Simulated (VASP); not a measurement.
Input of a VASP 6.6.1 run:

INCAR

```
SYSTEM = In3GaAs4
PREC = Accurate
ENCUT = 600
EDIFF = 1E-6
ISMEAR = 0
SIGMA = 0.1
LREAL = .FALSE.
LASPH = .TRUE.
NELM = 80
ALGO = Normal
ISIF = 3
LWAVE = .FALSE.
LCHARG = .FALSE.
GGA = PE
IBRION = 2
NSW = 100
EDIFFG = -0.01
```

File KPOINTS:

```
Automatic mesh
0
G
  6 6 6
  0 0 0
```

File POSCAR:

```
In3GaAs4
1.0
    6.0876358999      0.0000000000      0.0000000000
    0.0000000000      6.0876358999      0.0000000000
    0.0000000000      0.0000000000      6.0876358999
In Ga As
3 1 4
Direct
    0.5000000000      0.0000000000      0.5000000000
    0.0000000000      0.5000000000      0.5000000000
    0.5000000000      0.5000000000      0.0000000000
    0.0000000000      0.0000000000      0.0000000000
    0.7599137859      0.7599137859      0.2400862141
    0.7599137859      0.2400862141      0.7599137859
    0.2400862141      0.7599137859      0.7599137859
    0.2400862141      0.2400862141      0.2400862141
```

Potentials or basis: VASP PAW PBE potentials, release 64 (In_d, Ga_d, As).

Launch:

```console
$ cat potpaw_PBE.64/In_d/POTCAR potpaw_PBE.64/Ga_d/POTCAR potpaw_PBE.64/As/POTCAR > POTCAR
$ mpirun -np 1 vasp_std > vasp.out
```

**Question.** What does it give for the space group after relaxing (to 0.1 Å)?

**Answer.** P-43m (No. 215).

**Question.** What does it give for the relaxed volume?

**Answer.** 28.10 Å³/atom.

**Question.** Estimate the band gap on the k mesh.

**Answer.** Zero (filled and empty bands touch).

**Question.** Estimate the relaxed cell.

**Answer.** a = 6.081 Å, b = 6.081 Å, c = 6.081 Å, α = 90.00°, β = 90.00°, γ = 90.00°.

Final structure:
```
CELL_PARAMETERS angstrom
6.08052 0.00000 0.00000
0.00000 6.08052 0.00000
0.00000 0.00000 6.08052
ATOMIC_POSITIONS crystal
In 0.50000 0.00000 0.50000
In 0.00000 0.50000 0.50000
In 0.50000 0.50000 0.00000
Ga 0.00000 0.00000 0.00000
As 0.75994 0.75994 0.24006
As 0.75994 0.24006 0.75994
As 0.24006 0.75994 0.75994
As 0.24006 0.24006 0.24006
```

Caveat: semilocal functionals underestimate gaps, and a narrow one can read as zero; spin-orbit coupling is left out, which moves the levels of the heavy elements.

The PBE cell relaxation behind this (8 atoms in its input) took 4 min (wall time) on one MPI rank of Intel Xeon 6975P-C (Granite Rapids). The host was shared with other jobs, which can slow a run.
